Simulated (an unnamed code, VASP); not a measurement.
## One calculation of Cu, two programs

Contents of POSCAR:

```
Cu
1.0
    0.0000000000      1.7953687620      1.7953687620
    1.7953687620      0.0000000000      1.7953687620
    1.7953687620      1.7953687620      0.0000000000
Cu
1
Direct
    0.0000000000      0.0000000000      0.0000000000
```

File INCAR.step1:

```
PREC = Accurate ; ENCUT = 520
EDIFF = 1E-5 ; ISMEAR = -1
SIGMA = 0.05 ; LREAL = F
LASPH = T ; NELM = 120
ALGO = Normal ; ISIF = 2
LWAVE = T ; LCHARG = F
NBANDS = 12 ; GGA = PE
GGA_COMPAT = F
```

The input INCAR.step2:

```
PREC = Accurate ; ENCUT = 520
EDIFF = 1E-6 ; ISMEAR = -1
SIGMA = 0.05 ; LREAL = F
LASPH = T ; NELM = 120
ALGO = Normal ; ISIF = 2
LWAVE = F ; LCHARG = F
GGA = PE ; LHFCALC = T
HFSCREEN = 0.2079 ; PRECFOCK = Normal
NBANDS = 12 ; ISTART = 1
GGA_COMPAT = F
```

File KPOINTS:

```
Automatic mesh
0
Gamma
  8 8 8
```

File input:

```
crystal:
  lattice:
    - [0.0, 1.795368762, 1.795368762]
    - [1.795368762, 0.0, 1.795368762]
    - [1.795368762, 1.795368762, 0.0]
  atoms:
    - { symbol: Cu, position: [0.0, 0.0, 0.0] }
hamiltonian:
  xc: hse06
  pseudopotentials: { kind: paw }
kpoints:
  mp_grid: { grid: [8, 8, 8] }
scf:
  occupations: { method: fermi_dirac, width: 0.05 }
output:
  forces: true
  stress: true
  eigenvalues: true
  write_density: true
  write_potential: true
  elf: true
  volumetric_format: npy
```

Alike in both runs: task single point; functional HSE06; k mesh 8 × 8 × 8; occupations fermi-dirac, width 0.05 eV; no spin polarisation.

|  | VASP | unnamed code |
| --- | --- | --- |
| version | VASP 6.6.1 | unnamed code |
| potentials or method | VASP PAW PBE potentials, release 64 (Cu) | unnamed-code PAW |
| plane-wave cutoff (eV) | 520 | 420 |
| valence electrons in the cell | 11 | 19 |

VASP gave:

| Quantity | Value |
| --- | --- |
| gap on the k mesh at the Fermi level (eV) | none |
| pressure (GPa) | 5.8 |

What did the unnamed code give for the same quantities?

gap on the k mesh at the Fermi level (eV): none; pressure (GPa): 5.7.

A gap of «none» marks a metal or a gap that the smearing closes. VASP's potentials hold 11 valence electrons a cell and the unnamed code's 19, so a difference there can come from the potentials and not from the codes.

The k mesh is coarse, so the values compare programs but aren't converged.

Time and hardware:

- unnamed code: 13 s of wall time on 1 NVIDIA H100 GPU, with 2 threads of an AMD EPYC 7R13 (Zen 3).

Each time is that of a single run on a shared host, so it is rough. A run may also have computed things that aren't shown. The unnamed code was a development build.
